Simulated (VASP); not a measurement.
# Co (P6_3/mmc) in VASP: a series of runs, part 2 of 2

VASP 6.6.1.

## Step 3: Single point, PBEsol, collinear spin, ferromagnetic start

This run uses another cell than the first one, of 10.37 Å³/atom.

Input file INCAR:

```
PREC = Accurate
ENCUT = 690
EDIFF = 1E-6
ISMEAR = -1
SIGMA = 0.05
LREAL = F
LASPH = T
NELM = 200
ALGO = Normal
ISIF = 2
LWAVE = F
LCHARG = T
ISPIN = 2
MAGMOM = 2 2
LORBIT = 11
LMAXMIX = 4
GGA = PS
LELF = T
LVHAR = T
NBANDS = 28
GGA_COMPAT = F
```

Input file KPOINTS:

```
regular mesh
0
Gamma
  12 12 7
```

Input file POSCAR:

```
Co
1.0
    2.4574749615      0.0000000000      0.0000000000
   -1.2287374807      2.1282357458      0.0000000000
    0.0000000000      0.0000000000      3.9644653477
Co
2
Direct
    0.6666666667      0.3333333333      0.7500000000
    0.3333333333      0.6666666667      0.2500000000
```

Potentials or basis: VASP PAW PBE potentials, release 64 (Co_sv).

Command:

```
> cat potpaw_PBE.64/Co_sv/POTCAR > POTCAR
> mpirun -np 1 vasp_std > vasp.out
```

OUTCAR:

```text
PREC = Accurate
   ENCUT = 690
   EDIFF = 1E-6
   ISMEAR = -1
   LREAL = F
   LASPH = T
   NELM = 200
   ISIF = 2
   ISPIN = 2
   LORBIT = 11
   GGA = PS

 ion  position               nearest neighbor table
   1  0.667  0.333  0.750-   2 2.44   2 2.44   2 2.44   2 2.44   2 2.44   2 2.44
   2  0.333  0.667  0.250-   1 2.44   1 2.44   1 2.44   1 2.44   1 2.44   1 2.44

  LATTYP: Found a hexagonal cell.
 ALAT       =     2.4574749615
 C/A-ratio  =     1.6132271579

  Lattice vectors:

 A1 = (   2.4574749615,   0.0000000000,   0.0000000000)
 A2 = (  -1.2287374807,   2.1282357458,   0.0000000000)
 A3 = (   0.0000000000,   0.0000000000,   3.9644653477)

Analysis of symmetry for initial positions (statically):
=====================================================================
 Subroutine PRICEL returns:
 Original cell was already a primitive cell.

 Routine SETGRP: Setting up the symmetry group for a
 hexagonal supercell.

 Subroutine GETGRP returns: Found 24 space group operations
 (whereof 12 operations were pure point group operations)
 out of a pool of 24 trial point group operations.

The static configuration has the point symmetry D_3d.
 The point group associated with its full space group is D_6h.

Analysis of symmetry for dynamics (positions and initial velocities):
=====================================================================
 Subroutine PRICEL returns:
 Original cell was already a primitive cell.

 Routine SETGRP: Setting up the symmetry group for a
 hexagonal supercell.

 Subroutine GETGRP returns: Found 24 space group operations
 (whereof 12 operations were pure point group operations)
 out of a pool of 24 trial point group operations.

The dynamic configuration has the point symmetry D_3d.
 The point group associated with its full space group is D_6h.

Analysis of structural, dynamic, and magnetic symmetry:
[... 153 lines left out ...]
  ---------------------------------------------------
  ext. energy  EPLUGINS =         0.00000000
  ---------------------------------------------------
  free energy    TOTEN  =       -15.63642809 eV

  energy without entropy =      -15.62093956  energy(sigma->0) =      -15.62868382

 E-fermi :  12.5520     XC(G=0): -14.3913

 val. band max:       12.5351261319   @ k =   0.3333   0.2500   0.4286
 cond. band min:      12.5627973228   @ k =   0.2500   0.0000   0.0000
 fundamental gap:      0.0276711909
 Fermi energy:        12.5519545319

 spin component 1

 k-point     1 :       0.0000    0.0000    0.0000
  band No.  band energies     occupation
      1     -83.2138      1.00000
      2     -83.1428      1.00000
      3     -46.7697      1.00000
      4     -46.4374      1.00000
      5     -46.4374      1.00000
      6     -46.3802      1.00000
[... 733 lines left out ...]
     27      36.2361      0.00000
     28      37.8004      0.00000

 [... further k-points ...]

 spin component 2

 k-point     1 :       0.0000    0.0000    0.0000
  band No.  band energies     occupation
      1     -81.2353      1.00000
      2     -81.1593      1.00000
      3     -44.8577      1.00000
      4     -44.5045      1.00000
      5     -44.5045      1.00000
      6     -44.4433      1.00000
[... 733 lines left out ...]
     27      36.6660      0.00000
     28      38.1893      0.00000

 [... further k-points ...]

------------------------ aborting loop because EDIFF is reached ----------------------------------------

  FORCE on cell =-STRESS in cart. coord.  units (eV):
  Direction    XX          YY          ZZ          XY          YZ          ZX
  --------------------------------------------------------------------------------------
  -------------------------------------------------------------------------------------
  Total       -0.2120539     -0.2120539     -0.2120571     -0.0000000      0.0000000      0.0000000
  in kB      -16.3856424    -16.3856424    -16.3858896     -0.0000000      0.0000000      0.0000000
  external PRESSURE =     -16.3857248 kB  Pullay stress =       0.0000000 kB

 VOLUME and BASIS-vectors are now :
 -----------------------------------------------------------------------------
  energy-cutoff  :      690.00
  volume of cell :       20.73
      direct lattice vectors                 reciprocal lattice vectors
     2.457474961  0.000000000  0.000000000     0.406921745  0.234936379  0.000000000
    -1.228737481  2.128235746  0.000000000     0.000000000  0.469872758  0.000000000
     0.000000000  0.000000000  3.964465348     0.000000000  0.000000000  0.252240822

 POSITION                                       TOTAL-FORCE (eV/Angst)
 -----------------------------------------------------------------------------------
      1.22874      0.70941      2.97335         0.000000      0.000000      0.000000
     -0.00000      1.41882      0.99112        -0.000000     -0.000000      0.000000
 -----------------------------------------------------------------------------------
    total drift:                               -0.000000      0.000000     -0.000000

  FREE ENERGIE OF THE ION-ELECTRON SYSTEM (eV)
  ---------------------------------------------------
  free  energy   TOTEN  =       -15.6364280941 eV

  energy  without entropy=      -15.6209395558  energy(sigma->0) =      -15.62868382

 total charge

# of ion       s       p       d       tot
------------------------------------------
    1        2.256   6.132   6.701  15.089
    2        2.256   6.132   6.701  15.089
--------------------------------------------------
tot          4.513  12.265  13.401  30.179

 magnetization (x)

# of ion       s       p       d       tot
------------------------------------------
    1       -0.005  -0.014   1.641   1.622
    2       -0.005  -0.014   1.641   1.622
--------------------------------------------------
tot         -0.010  -0.028   3.282   3.244
```

OSZICAR:

```text
N       E                     dE             d eps       ncg     rms          rms(c)
DAV:   1     0.648590556101E+03    0.64859E+03   -0.22753E+04 11248   0.445E+03
DAV:   2     0.316453891918E+02   -0.61695E+03   -0.58895E+03 12712   0.992E+02
DAV:   3    -0.176468748366E+02   -0.49292E+02   -0.48038E+02 12676   0.280E+02
DAV:   4    -0.183606101948E+02   -0.71374E+00   -0.71294E+00 12428   0.309E+01
DAV:   5    -0.183955787534E+02   -0.34969E-01   -0.34968E-01 11620   0.706E+00    0.190E+01
DAV:   6    -0.163338780222E+02    0.20617E+01   -0.12597E+01 10384   0.105E+02    0.156E+01
DAV:   7    -0.156562821603E+02    0.67760E+00   -0.23245E+00 10604   0.430E+01    0.527E+00
DAV:   8    -0.156470570627E+02    0.92251E-02   -0.58480E-02 13072   0.375E+00    0.175E+00
DAV:   9    -0.156373347056E+02    0.97224E-02   -0.42307E-03 13796   0.158E+00    0.558E-01
DAV:  10    -0.156363843805E+02    0.95033E-03   -0.16057E-03 12584   0.116E+00    0.979E-02
DAV:  11    -0.156364223462E+02   -0.37966E-04   -0.83738E-05 14008   0.185E-01    0.401E-02
DAV:  12    -0.156364276737E+02   -0.53275E-05   -0.96367E-06  9656   0.615E-02    0.205E-02
DAV:  13    -0.156364280941E+02   -0.42041E-06   -0.60750E-07  6576   0.134E-02
   1 F= -.15636428E+02 E0= -.15628684E+02  d E =-.154885E-01  mag=     3.1291
```

stdout:

```text
POSCAR found type information on POSCAR Co
 POSCAR found :  1 types and       2 ions
 scaLAPACK will be used
 -----------------------------------------------------------------------------
|                                                                             |
|                                                                             |
|     You enforced a specific xc type in the INCAR file but a different       |
|     I HOPE YOU KNOW WHAT YOU ARE DOING!                                     |
|                                                                             |
 -----------------------------------------------------------------------------

 LDA part: xc-table for (Slater+PW92), standard interpolation
 POSCAR, INCAR and KPOINTS ok, starting setup
 FFT: planning ... GRIDC
 FFT: planning ... GRID_SOFT
 FFT: planning ... GRID
 WAVECAR not read
 entering main loop
```

It took 2.8 min on 1 thread of AMD EPYC 7R43 (Zen 3), shared host; peak memory 0.19 GiB.

Results:

```
Free energy                                           : -15.6364 eV
Pressure                                              : -1.6 GPa
Net moment                                            : 3.13 μB per cell
Site moments                                          : Co +1.62 μB
Valence electrons inside the program's atomic spheres : Co 15.09
```

Caveat: the PAW data sets were made with another functional, which shifts forces and pressure a little.

## Step 4: Single point, RPBE+D3(BJ), collinear spin, ferromagnetic start

This run uses another cell than the first one, of 9.72 Å³/atom.

Input file INCAR:

```
PREC = Accurate ; ENCUT = 520
EDIFF = 1E-7 ; ISMEAR = -1
SIGMA = 0.05 ; LREAL = F
LASPH = T ; NELM = 150
ALGO = Normal ; ISIF = 2
LWAVE = F ; LCHARG = T
ISPIN = 2 ; MAGMOM = 2 2
LORBIT = 11 ; LMAXMIX = 4
GGA = RP ; IVDW = 12
LELF = T ; LVHAR = T
NBANDS = 20
```

Input file KPOINTS:

```
Automatic mesh
0
Gamma
  12 12 7
```

Input file POSCAR:

```
Co
1.0
    2.4034807379      0.0000000000      0.0000000000
   -1.2017403690      2.0814753765      0.0000000000
    0.0000000000      0.0000000000      3.8841840796
Co
2
Direct
    0.6666666667      0.3333333333      0.7500000000
    0.3333333333      0.6666666667      0.2500000000
```

Potentials or basis: VASP PAW PBE potentials, release 64 (Co).

Command:

```
> cat potpaw_PBE.64/Co/POTCAR > POTCAR
> mpirun -np 1 vasp_std > vasp.out
```

OUTCAR:

```text
PREC = Accurate
   ENCUT = 520
   EDIFF = 1E-7
   ISMEAR = -1
   LREAL = F
   LASPH = T
   NELM = 150
   ISIF = 2
   ISPIN = 2
   LORBIT = 11
   GGA = RP
   IVDW = 12
 IVDW          = 12

 ion  position               nearest neighbor table
   1  0.667  0.333  0.750-   2 2.39   2 2.39   2 2.39   2 2.39   2 2.39   2 2.39
   2  0.333  0.667  0.250-   1 2.39   1 2.39   1 2.39   1 2.39   1 2.39   1 2.39

  LATTYP: Found a hexagonal cell.
 ALAT       =     2.4034807379
 C/A-ratio  =     1.6160662402

  Lattice vectors:

 A1 = (   2.4034807379,   0.0000000000,   0.0000000000)
 A2 = (  -1.2017403690,   2.0814753765,   0.0000000000)
 A3 = (   0.0000000000,   0.0000000000,   3.8841840796)

Analysis of symmetry for initial positions (statically):
=====================================================================
 Subroutine PRICEL returns:
 Original cell was already a primitive cell.

 Routine SETGRP: Setting up the symmetry group for a
 hexagonal supercell.

 Subroutine GETGRP returns: Found 24 space group operations
 (whereof 12 operations were pure point group operations)
 out of a pool of 24 trial point group operations.

The static configuration has the point symmetry D_3d.
 The point group associated with its full space group is D_6h.

Analysis of symmetry for dynamics (positions and initial velocities):
=====================================================================
 Subroutine PRICEL returns:
 Original cell was already a primitive cell.

 Routine SETGRP: Setting up the symmetry group for a
 hexagonal supercell.

 Subroutine GETGRP returns: Found 24 space group operations
 (whereof 12 operations were pure point group operations)
 out of a pool of 24 trial point group operations.

The dynamic configuration has the point symmetry D_3d.
 The point group associated with its full space group is D_6h.

[... 152 lines left out ...]

 Free energy of the ion-electron system (eV)
  ---------------------------------------------------
  ext. energy  EPLUGINS =         0.00000000
  ---------------------------------------------------
  free energy    TOTEN  =       -12.75178255 eV

  energy without entropy =      -12.73916853  energy(sigma->0) =      -12.74547554

 E-fermi :  12.0411     XC(G=0): -13.9635

 val. band max:       12.0364070998   @ k =   0.1667   0.1667   0.2857
 cond. band min:      12.0421213022   @ k =   0.3333  -0.0000   0.4286
 fundamental gap:      0.0057142024
 Fermi energy:        12.0411354732

 spin component 1

 k-point     1 :       0.0000    0.0000    0.0000
  band No.  band energies     occupation
      1       2.5018      1.00000
      2       6.3739      1.00000
      3       9.2656      1.00000
      4       9.2863      1.00000
      5       9.2863      1.00000
      6       9.6619      1.00000
[... 541 lines left out ...]
     19      37.2711      0.00000
     20      38.8431      0.00000

 [... further k-points ...]

 spin component 2

 k-point     1 :       0.0000    0.0000    0.0000
  band No.  band energies     occupation
      1       2.4662      1.00000
      2       7.2633      1.00000
      3      10.8359      1.00000
      4      10.8432      1.00000
      5      10.8432      1.00000
      6      11.2756      1.00000
[... 541 lines left out ...]
     19      37.6869      0.00000
     20      39.1289      0.00000

 [... further k-points ...]

------------------------ aborting loop because EDIFF is reached ----------------------------------------

 Edisp (eV)   -4.70485

 E8    (eV) :    -3.0435

  FORCE on cell =-STRESS in cart. coord.  units (eV):
  Direction    XX          YY          ZZ          XY          YZ          ZX
  --------------------------------------------------------------------------------------
  -------------------------------------------------------------------------------------
  Total      -0.15023    -0.15023    -0.15706     0.00000    -0.00000     0.00000
  in kB     -12.38699   -12.38699   -12.94959     0.00000    -0.00000     0.00000
  external pressure =      -12.57 kB  Pullay stress =        0.00 kB

 VOLUME and BASIS-vectors are now :
 -----------------------------------------------------------------------------
  energy-cutoff  :      520.00
  volume of cell :       19.43
      direct lattice vectors                 reciprocal lattice vectors
     2.403480738  0.000000000  0.000000000     0.416063247  0.240214228  0.000000000
    -1.201740369  2.081475376  0.000000000     0.000000000  0.480428455  0.000000000
     0.000000000  0.000000000  3.884184080     0.000000000  0.000000000  0.257454327

 POSITION                                       TOTAL-FORCE (eV/Angst)
 -----------------------------------------------------------------------------------
      1.20174      0.69383      2.91314         0.000000      0.000000      0.000000
     -0.00000      1.38765      0.97105        -0.000000     -0.000000      0.000000
 -----------------------------------------------------------------------------------
    total drift:                                0.000000      0.000000     -0.000000

  FREE ENERGIE OF THE ION-ELECTRON SYSTEM (eV)
  ---------------------------------------------------
  free  energy   TOTEN  =       -17.4566336680 eV

  energy  without entropy=      -17.4440196548  energy(sigma->0) =      -17.45032666

 total charge

# of ion       s       p       d       tot
------------------------------------------
    1        0.540   0.627   7.349   8.516
    2        0.540   0.627   7.349   8.516
--------------------------------------------------
tot          1.080   1.254  14.698  17.032

 magnetization (x)

# of ion       s       p       d       tot
------------------------------------------
    1       -0.018  -0.060   1.581   1.503
    2       -0.018  -0.060   1.581   1.503
--------------------------------------------------
tot         -0.036  -0.120   3.161   3.006
```

OSZICAR:

```text
N       E                     dE             d eps       ncg     rms          rms(c)
DAV:   1     0.852772129106E+02    0.85277E+02   -0.82147E+03  6524   0.128E+03
DAV:   2    -0.986347701220E+01   -0.95141E+02   -0.85586E+02  6152   0.220E+02
DAV:   3    -0.144310852560E+02   -0.45676E+01   -0.43923E+01  6848   0.574E+01
DAV:   4    -0.145001216681E+02   -0.69036E-01   -0.68989E-01  7600   0.622E+00
DAV:   5    -0.145020825937E+02   -0.19609E-02   -0.19608E-02  7084   0.992E-01    0.166E+01
DAV:   6    -0.129959824167E+02    0.15061E+01   -0.54088E+00  6936   0.493E+01    0.587E+00
DAV:   7    -0.127944545007E+02    0.20153E+00   -0.67500E-01  7468   0.158E+01    0.405E+00
DAV:   8    -0.127641866481E+02    0.30268E-01   -0.14706E-02  8460   0.150E+00    0.206E+00
DAV:   9    -0.127515872315E+02    0.12599E-01   -0.17784E-03 10200   0.821E-01    0.417E-01
DAV:  10    -0.127517503723E+02   -0.16314E-03   -0.10397E-03  8588   0.434E-01    0.898E-02
DAV:  11    -0.127517814978E+02   -0.31125E-04   -0.51732E-05  7180   0.718E-02    0.262E-02
DAV:  12    -0.127517818991E+02   -0.40132E-06   -0.31412E-06  7216   0.179E-02    0.147E-02
DAV:  13    -0.127517833661E+02   -0.14670E-05   -0.19747E-06  8260   0.162E-02    0.491E-03
DAV:  14    -0.127517828653E+02    0.50084E-06   -0.23005E-07  6576   0.424E-03    0.128E-03
DAV:  15    -0.127517825012E+02    0.36403E-06   -0.79947E-09  3224   0.148E-03    0.918E-04
DAV:  16    -0.127517825471E+02   -0.45876E-07   -0.35187E-09  3104   0.837E-04
   1 F= -.17456634E+02 E0= -.17450327E+02  d E =-.126140E-01  mag=     3.0061
```

Wall time 31 s (1 thread of Intel Xeon 6975P-C (Granite Rapids), shared host); peak memory 0.17 GiB.

What came out:

- Free energy: -17.4566 eV
- Pressure: -1.3 GPa
- Net moment: 3.01 μB per cell
- Site moments: Co +1.50 μB
- Valence electrons inside the program's atomic spheres: Co 8.52
- Dispersion energy per atom: -2.352 eV

Caveat: the dispersion term is far too large for a dense solid, which distorts pressure and volume; the PAW data sets were made with another functional, which shifts forces and pressure a little.

## Step 5: Single point, PBE, collinear spin, ferromagnetic start

Input file INCAR:

```
SYSTEM = Co
ALGO = Fast
EDIFF = 1E-6
ENCUT = 520
GGA = PE
ISIF = 2
ISMEAR = 0
ISPIN = 2
LASPH = .TRUE.
LCHARG = .TRUE.
LELF = .TRUE.
LMAXMIX = 4
LORBIT = 11
LREAL = .FALSE.
LVHAR = .TRUE.
LWAVE = .FALSE.
MAGMOM = 2 2
NBANDS = 20
NELM = 150
PREC = Accurate
SIGMA = 0.011
```

Input file KPOINTS:

```
k-points
0
G
  12 12 7
  0 0 0
```

Input file POSCAR:

```
Co
1.0
    2.4719999032      0.0000000000      0.0000000000
   -1.2359999516      2.1408147143      0.0000000000
    0.0000000000      0.0000000000      4.0211440800
Co
2
Direct
    0.6666666667      0.3333333333      0.7500000000
    0.3333333333      0.6666666667      0.2500000000
```

Command:

```
> cat potpaw_PBE.64/Co/POTCAR > POTCAR
> mpirun -np 1 vasp_std > vasp.out
```

It took 31 s on 1 thread of Intel Xeon 6975P-C (Granite Rapids), shared host; peak memory 0.16 GiB.

The run converged. Its results:

* Free energy: -14.0608 eV
* Pressure: 4.0 GPa
* Net moment: 3.22 μB per cell
* Site moments: Co +1.62 μB
* Valence electrons inside the program's atomic spheres: Co 8.31

Stress tensor (GPa, compression positive):
```
5.17 0.00 0.00
0.00 5.17 0.00
0.00 0.00 1.74
```

Levels at points of the mesh, in eV from the Fermi level:
Spin up:
| k point | band 8 | band 9 | band 10 | band 11 | band 12 | band 13 | band 14 | band 15 |
| --- | --- | --- | --- | --- | --- | --- | --- | --- |
| (0.00, 0.00, 0.00) | -1.90 | -1.90 | -0.79 | -0.79 | -0.14 | 6.45 | 22.23 | 25.04 |
| (0.50, 0.00, 0.00) | -0.65 | -0.57 | -0.50 | 1.38 | 3.45 | 9.82 | 10.49 | 12.89 |
Spin down:
```tsv
k point	band 5	band 6	band 7	band 8	band 9	band 10
(0.00, 0.00, 0.00)	-0.97	-0.60	-0.60	-0.20	-0.14	-0.14
(0.50, 0.00, 0.00)	-1.11	-1.07	-0.64	1.24	1.34	1.41
```

Caveat: the cell stands under pressure.

## Step 6: Overview

| level | potentials or basis | cell | cutoff (eV) | smearing | gap on the mesh (eV) | pressure (GPa) | moment (μB) |
| --- | --- | --- | --- | --- | --- | --- | --- |
| PBE | VASP PAW PBE potentials, release 64 (Co_sv) | a = 2.472, b = 2.472, c = 4.021 Å, angles 90.0, 90.0, 120.0°, 2 atoms | 690 | gaussian 0.019 eV | none | 3.4 | 3.22 |
| PBEsol | VASP PAW PBE potentials, release 64 (Co_sv) | a = 2.457, b = 2.457, c = 3.964 Å, angles 90.0, 90.0, 120.0°, 2 atoms | 690 | fermi-dirac 0.05 eV | none | -1.6 | 3.13 |
| RPBE+D3(BJ) | VASP PAW PBE potentials, release 64 (Co) | a = 2.403, b = 2.403, c = 3.884 Å, angles 90.0, 90.0, 120.0°, 2 atoms | 520 | fermi-dirac 0.05 eV | none | -1.3 | 3.01 |
| PBE | VASP PAW PBE potentials, release 64 (Co) | a = 2.472, b = 2.472, c = 4.021 Å, angles 90.0, 90.0, 120.0°, 2 atoms | 520 | gaussian 0.011 eV | none | 4.0 | 3.22 |

Alike in all rows: task single point; spin collinear, ferromagnetic start; k mesh 12 × 12 × 7.

Caveats: the cell stands under pressure (at least some runs); the PAW data sets were made with another functional, which shifts forces and pressure a little (at least some runs); the dispersion term is far too large for a dense solid, which distorts pressure and volume (at least some runs).

Total energies depend on the potentials used, so only differences within one code and one set of settings carry meaning.

The gap in the log of VASP goes by the Fermi energy; the results here count the filled bands.